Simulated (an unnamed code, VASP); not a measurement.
# Au in VASP and in the unnamed code

```xyz
2
Lattice="2.7550 0.0000 0.0000 -1.3775 2.3859 0.0000 0.0000 0.0000 4.7580" Properties=species:S:1:pos:R:3 pbc="T T T"
Au    0.0000    1.5906    3.5685
Au    1.3775    0.7953    1.1895
```

Change from the starting cell: strain -0.050 along x and y, -0.025 along z, atoms carried along.

Alike in both runs: task single point; functional PBEsol; k mesh 18 × 18 × 10; occupations gaussian, width 0.15 eV; no spin polarisation.

|  | VASP | unnamed code |
| --- | --- | --- |
| version | VASP 6.6.1 | unnamed code |
| potentials or method | VASP PAW PBE potentials, release 64 (Au) | scalar-relativistic, plane waves, PAW |
| plane-wave cutoff (eV) | 520 | 420 |
| valence electrons in the cell | 22 | 38 |

```csv
,VASP,unnamed code,unnamed code less VASP
gap on the k mesh at the Fermi level (eV),none,none,-
pressure (GPa),18.9,19.3,+0.38
"traceless stress, the component that is largest in VASP (GPa)",-3.51,-3.50,+0.009
```

VASP's potentials were made for PBE, not for PBEsol. A gap of «none» marks a metal or a gap that the smearing closes. VASP's potentials hold 22 valence electrons a cell and the unnamed code's 38, so a difference there can come from the potentials and not from the codes.

Spin-orbit coupling is off throughout.

How long it took:

|  | VASP | unnamed code |
| --- | --- | --- |
| wall time | not given | 6.1 s |
| run on | 1 core | 1 thread |
| processor | AMD EPYC 7R13 (Zen 3) | Arm Neoverse V1 |
| launch command | `mpirun -np 1 vasp_std > vasp.out` | `dft run input.yaml --threads 1 --pin off --max-ram 2560MiB --backend cpu --events-out ev --progress --plain --runs-dir out` |

Each run was timed once on a shared host, so it is rough. A time includes anything else that the run computed. The unnamed code was a development build.
